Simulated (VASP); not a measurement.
# Co (P6/mmm) in VASP: single point with LDA

Aim: the single point of Co with LDA.

Program: VASP 6.6.1. These are calculated values, not measurements. Logs are shortened: lines on timing, memory, paths and dates and some standing lists are left out, and cuts for length are marked.

## 1. The cell of the first run

It takes space group P6/mmm (No. 191, hexagonal). The conventional cell has a = 2.348 Å, b = 2.348 Å, c = 2.216 Å, α = 90.00°, β = 90.00°, γ = 120.00°. Within 2.9 Å of Co (site symmetry 6/mmm) lie 8 Co at 2.22 to 2.35 Å.

This isn't the form of Co at room conditions, which is hcp.

## 2. Single point, LDA, collinear spin, ferromagnetic start

INCAR

```
SYSTEM = Co
PREC = Accurate ; ENCUT = 690
EDIFF = 1E-6 ; ISMEAR = -1
SIGMA = 0.08 ; LREAL = .False.
LASPH = .True. ; NELM = 200
ALGO = Normal ; ISIF = 2
LWAVE = .False. ; LCHARG = .False.
ISPIN = 2 ; MAGMOM = 1.7
LORBIT = 11 ; LMAXMIX = 4
NBANDS = 18 ; GGA_COMPAT = .False.
```

KPOINTS

```
Automatic mesh
0
Gamma
  19 19 17
  0 0 0
```

POSCAR

```
Co
1.0
    2.3484809728      0.0000000000      0.0000000000
   -1.1742404864      2.0338441828      0.0000000000
    0.0000000000      0.0000000000      2.2159178943
Co
1
Direct
    0.0000000000      0.0000000000      0.0000000000
```

Potentials or basis: VASP PAW LDA potentials, release 64 (Co_sv).

Started as:

```console
cat potpaw_LDA.64/Co_sv/POTCAR > POTCAR
mpirun -np 1 vasp_std > vasp.out
```

OUTCAR:

```text
SYSTEM = Co
   PREC = Accurate
   ENCUT = 690
   EDIFF = 1E-6
   ISMEAR = -1
   LREAL = .False.
   LASPH = .True.
   NELM = 200
   ISIF = 2
   ISPIN = 2
   LORBIT = 11

 ion  position               nearest neighbor table
   1  0.000  0.000  0.000-

  LATTYP: Found a hexagonal cell.
 ALAT       =     2.3484809728
 C/A-ratio  =     0.9435536928

  Lattice vectors:

 A1 = (   2.3484809728,   0.0000000000,   0.0000000000)
 A2 = (  -1.1742404864,   2.0338441828,   0.0000000000)
 A3 = (   0.0000000000,   0.0000000000,   2.2159178943)

Analysis of symmetry for initial positions (statically):
=====================================================================
 Subroutine PRICEL returns:
 Original cell was already a primitive cell.

 Routine SETGRP: Setting up the symmetry group for a
 hexagonal supercell.

 Subroutine GETGRP returns: Found 24 space group operations
 (whereof 24 operations were pure point group operations)
 out of a pool of 24 trial point group operations.

The static configuration has the point symmetry D_6h.

Analysis of symmetry for dynamics (positions and initial velocities):
=====================================================================
 Subroutine PRICEL returns:
 Original cell was already a primitive cell.

 Routine SETGRP: Setting up the symmetry group for a
 hexagonal supercell.

 Subroutine GETGRP returns: Found 24 space group operations
 (whereof 24 operations were pure point group operations)
 out of a pool of 24 trial point group operations.

The dynamic configuration has the point symmetry D_6h.

Analysis of structural, dynamic, and magnetic symmetry:
=====================================================================
 Subroutine PRICEL returns:
 Original cell was already a primitive cell.

 Routine SETGRP: Setting up the symmetry group for a
 hexagonal supercell.

 Subroutine GETGRP returns: Found 24 space group operations
 (whereof 24 operations were pure point group operations)
 out of a pool of 24 trial point group operations.

The overall configuration has the point symmetry D_6h.

 Subroutine INISYM returns: Found 24 space group operations
 (whereof 24 operations are pure point group operations),
 and found     1 'primitive' translations

----------------------------------------------------------------------------------------

                                     Primitive cell

  volume of cell :      10.5842

  direct lattice vectors                    reciprocal lattice vectors
     2.348480973  0.000000000  0.000000000     0.425807154  0.245839875  0.000000000
    -1.174240486  2.033844183  0.000000000     0.000000000  0.491679750  0.000000000
     0.000000000  0.000000000  2.215917894     0.000000000  0.000000000  0.451280258

  length of vectors
     2.348480973  2.348480973  2.215917894     0.491679750  0.491679750  0.451280258

  position of ions in fractional coordinates (direct lattice)
     0.000000000  0.000000000  0.000000000

  ion indices of the primitive-cell ions
   primitive index   ion index
                 1           1

----------------------------------------------------------------------------------------

 KPOINTS: Automatic mesh

Automatic generation of k-mesh.
 Grid dimensions read from file:
 generate k-points for:   19   19   17

 Generating k-lattice:

  Cartesian coordinates                     Fractional coordinates (reciprocal lattice)
     0.022410903  0.012938941  0.000000000     0.052631579 -0.000000000  0.000000000
     0.000000000  0.025877882  0.000000000     0.000000000  0.052631579  0.000000000
     0.000000000  0.000000000  0.026545898     0.000000000  0.000000000  0.058823529

  Length of vectors
     0.025877882  0.025877882  0.026545898

  Shift w.r.t. Gamma in fractional coordinates (k-lattice)
     0.000000000  0.000000000  0.000000000

 Subroutine IBZKPT returns following result:
 ===========================================

 Found    360 irreducible k-points:

 Following reciprocal coordinates:
            Coordinates               Weight
  0.000000  0.000000  0.000000      1.000000
  0.052632 -0.000000  0.000000      6.000000
  0.105263 -0.000000  0.000000      6.000000
  0.157895 -0.000000  0.000000      6.000000
  0.210526 -0.000000  0.000000      6.000000
  0.263158 -0.000000  0.000000      6.000000
[... 16 lines left out ...]
  0.263158  0.105263  0.000000     12.000000
  0.315789  0.105263  0.000000     12.000000
 [... further k-points ...]
   k-points           NKPTS =    360   k-points in BZ     NKDIM =    360   number of bands    NBANDS=     18
   number of dos      NEDOS =    301   number of ions     NIONS =      1
   total plane-waves  NPLWV =   8000
   dimension x,y,z NGX =    20 NGY =   20 NGZ =   20
   dimension x,y,z NGXF=    40 NGYF=   40 NGZF=   40
   ions per type =               1
   NGX,Y,Z   is equivalent  to a cutoff of  14.16, 14.16, 15.00 a.u.
   NGXF,Y,Z  is equivalent  to a cutoff of  28.32, 28.32, 30.01 a.u.
 SYSTEM =  Co
   PREC   = accura    normal or accurate (medium, high low for compatibility)
   ISTART =      0    job   : 0-new  1-cont  2-samecut
   ICHARG =      2    charge: 1-file 2-atom 10-const
   ISPIN  =      2    spin polarized calculation?
   LNONCOLLINEAR =      F non collinear calculations
   LSORBIT =      F    spin-orbit coupling
   LASPH  =      T    aspherical Exc in radial PAW
   ENCUT  =  690.0 eV  50.71 Ry    7.12 a.u.   5.03  5.03  4.75*2*pi/ulx,y,z
   NELM   =    200;   NELMIN=  2; NELMDL= -5     # of ELM steps
   EDIFF  = 0.1E-05   stopping-criterion for ELM
   LREAL  =      F    real-space projection
   EDIFFG = 0.1E-04   stopping-criterion for IOM
   NSW    =      0    number of steps for IOM
   IBRION =     -1    ionic relax: 0-MD 1-quasi-New 2-CG
   NFREE  =      0    steps in history (QN), initial steepest desc. (CG)
   ISIF   =      2    stress and relaxation
   ISYM   =      2    0-nonsym 1-usesym 2-fastsym
   POTIM  = 0.5000    time-step for ionic-motion
   TEBEG  =    0.0;   TEEND  =   0.0 temperature during run
   PSTRESS=    0.0 pullay stress
   NELECT =      17.0000    total number of electrons
   NUPDOWN=      -1.0000    fix difference up-down
   EMIN   =  10.00;   EMAX   =-10.00  energy-range for DOS
   EFERMI =   0.00;   METHOD = LEGACY
   ISMEAR =    -1;   SIGMA  =   0.08  broadening in eV -4-tet -1-fermi 0-gaus
   EFERMI_NEDOS =   21; number of points for ismear=-14 and -15
   IALGO  =     38    algorithm
   IMIX   =      4    mixing-type and parameters
     AMIX     =   0.40;   BMIX     =  1.00
     AMIX_MAG =   1.60;   BMIX_MAG =  1.00
  volume/ion in A,a.u.               =      10.58        71.43
  Fermi-wavevector in a.u.,A,eV,Ry     =   1.917219  3.623018 50.011314  3.675728
  Thomas-Fermi vector in A             =   2.952499
   LORBIT       =     11    0 simple, 1 ext, 2 COOP (PROOUT), +10 PAW based schemes
   GGA     = CA    functional components
   LHFCALC =     F    Hartree Fock is set to
   AEXX    =    0.0000 exact exchange contribution
   IVDW    =     0    specifies the selected vdW correction
   LEPSILON=     F    determine dielectric tensor
   LRPA    =     F    only Hartree local field effects (RPA)
 spin polarized calculation
  energy-cutoff  :      690.00
  volume of cell :       10.58
 maximum number of plane-waves:       446
 NGX is ok and might be reduce to    20

 number of electron      16.9999980 magnetization       1.2904743

 Free energy of the ion-electron system (eV)
  ---------------------------------------------------
  ext. energy  EPLUGINS =         0.00000000
  ---------------------------------------------------
  free energy    TOTEN  =        -7.61062704 eV

  energy without entropy =       -7.57328997  energy(sigma->0) =       -7.59195851

 E-fermi :  12.0750     XC(G=0): -14.4092

 val. band max:       12.0748336579   @ k =   0.3158   0.0526   0.4118
 cond. band min:      12.0759220038   @ k =   0.3684   0.2632   0.0588
 fundamental gap:      0.0010883459
 Fermi energy:        12.0749765535

 spin component 1

 k-point     1 :       0.0000    0.0000    0.0000
  band No.  band energies     occupation
      1     -82.7389      1.00000
      2     -46.3215      1.00000
      3     -46.2674      1.00000
      4     -46.2674      1.00000
      5       2.8821      1.00000
      6       7.4705      1.00000
[... 10 lines left out ...]
     17      41.7469      0.00000
     18      50.1110      0.00000

 k-point     2 :       0.0526   -0.0000    0.0000
  band No.  band energies     occupation
      1     -82.7367      1.00000
      2     -46.3202      1.00000
      3     -46.2805      1.00000
      4     -46.2706      1.00000
      5       2.9930      1.00000
      6       7.5000      1.00000
[... 10 lines left out ...]
     17      43.1498      0.00000
     18      50.7060      0.00000
[... 442 lines left out ...]
 k-point    24 :       0.3158    0.1053    0.0000
  band No.  band energies     occupation
      1     -82.6685      1.00000
      2     -46.6517      1.00000
      3     -46.3874      1.00000
      4     -46.2783      1.00000
      5       6.8242      1.00000
      6       8.0072      1.00000
[... 10 lines left out ...]
     17      49.7024      0.00000
     18      51.2500      0.00000

 [... further k-points ...]

 spin component 2

 k-point     1 :       0.0000    0.0000    0.0000
  band No.  band energies     occupation
      1     -81.3015      1.00000
      2     -44.8946      1.00000
      3     -44.8946      1.00000
      4     -44.8604      1.00000
      5       3.1010      1.00000
      6       8.3454      1.00000
[... 10 lines left out ...]
     17      42.1271      0.00000
     18      50.4253      0.00000

 k-point     2 :       0.0526   -0.0000    0.0000
  band No.  band energies     occupation
      1     -81.2992      1.00000
      2     -44.9083      1.00000
      3     -44.8979      1.00000
      4     -44.8590      1.00000
      5       3.2122      1.00000
      6       8.3761      1.00000
[... 10 lines left out ...]
     17      43.5061      0.00000
     18      51.0298      0.00000
[... 442 lines left out ...]
 k-point    24 :       0.3158    0.1053    0.0000
  band No.  band energies     occupation
      1     -81.2279      1.00000
      2     -45.2990      1.00000
      3     -45.0204      1.00000
      4     -44.8149      1.00000
      5       7.3349      1.00000
      6       8.9021      1.00000
[... 10 lines left out ...]
     17      49.8841      0.00000
     18      51.5782      0.00000

 [... further k-points ...]

------------------------ aborting loop because EDIFF is reached ----------------------------------------

  FORCE on cell =-STRESS in cart. coord.  units (eV):
  Direction    XX          YY          ZZ          XY          YZ          ZX
  --------------------------------------------------------------------------------------
  -------------------------------------------------------------------------------------
  Total        0.1276751      0.1276751      0.2062806      0.0000000     -0.0000000      0.0000000
  in kB       19.3267307     19.3267307     31.2255918      0.0000000     -0.0000000      0.0000000
  external PRESSURE =      23.2930178 kB  Pullay stress =       0.0000000 kB

 VOLUME and BASIS-vectors are now :
 -----------------------------------------------------------------------------
  energy-cutoff  :      690.00
  volume of cell :       10.58
      direct lattice vectors                 reciprocal lattice vectors
     2.348480973  0.000000000  0.000000000     0.425807154  0.245839875  0.000000000
    -1.174240486  2.033844183  0.000000000     0.000000000  0.491679750  0.000000000
     0.000000000  0.000000000  2.215917894     0.000000000  0.000000000  0.451280258

 POSITION                                       TOTAL-FORCE (eV/Angst)
 -----------------------------------------------------------------------------------
      0.00000      0.00000      0.00000         0.000000      0.000000      0.000000
 -----------------------------------------------------------------------------------
    total drift:                               -0.000000      0.000000      0.000000

  FREE ENERGIE OF THE ION-ELECTRON SYSTEM (eV)
  ---------------------------------------------------
  free  energy   TOTEN  =        -7.6106270423 eV

  energy  without entropy=       -7.5732899687  energy(sigma->0) =       -7.59195851

 total charge

# of ion       s       p       d       tot
------------------------------------------
    1        2.273   6.121   6.781  15.175

 magnetization (x)

# of ion       s       p       d       tot
------------------------------------------
    1        0.004   0.002   1.268   1.274
```

It took 90 s on 1 thread of Intel Xeon Platinum 8488C (Sapphire Rapids), shared host; peak memory 0.24 GiB.

What came out:

```
Free energy                                           : -7.6106 eV
Pressure                                              : 2.3 GPa
Net moment                                            : 1.29 μB per cell
Site moments                                          : Co +1.27 μB
Valence electrons inside the program's atomic spheres : Co 15.18
```

Levels at points of the mesh, in eV from the Fermi level:
Spin up:
```csv
k point,band 5,band 6,band 7,band 8,band 9,band 10,band 11,band 12,band 13,band 14
"(0.00, 0.00, 0.00)",-9.19,-4.60,-2.47,-2.47,-0.27,-0.27,20.80,23.23,26.25,27.61
```
Spin down:
```
           k point  band 4  band 5  band 6  band 7  band 8  band 9  band 10  band 11  band 12  band 13
(0.00, 0.00, 0.00)  -56.94   -8.97   -3.73   -1.38   -1.38    1.25     1.25    21.11    23.29    26.67
```
